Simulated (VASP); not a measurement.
# Rh: single point with PBE

Rh:

```
Rh
1.0
     0.00000    1.87729    1.87729
     1.87729    0.00000    1.87729
     1.87729    1.87729    0.00000
Rh
1
Direct
  0.00000 0.00000 0.00000
```

```yaml
Program: VASP 6.6.1
Task: single point
Functional: PBE
Potentials_or_basis: VASP PAW PBE potentials, release 64 (Rh_pv)
Cutoff: 500 eV
k_mesh: 18 × 18 × 18
Occupations: gaussian, width 0.3 eV
Spin: no spin polarisation
```

The pressure is 18.5 GPa and the band gap on the k mesh is zero (an odd number of electrons rules out a gap without spin polarisation).

Levels at points of the mesh, in eV from the Fermi level:
```
           k point  band 5  band 6  band 7  band 8  band 9  band 10
(0.00, 0.00, 0.00)   -3.25   -3.25   -3.25   -1.04   -1.04    15.97
(0.50, 0.00, 0.00)   -3.34   -3.34    0.63    0.63    0.71     9.06
(0.50, 0.50, 0.00)   -6.29    0.59    1.07    1.07    3.33    12.79
```

It took 20 s on 1 thread of Intel Xeon 8481C (shared host), peak memory 0.15 GiB.

Caveat: the cell stands under pressure; so wide a smearing shifts energies and pressures.
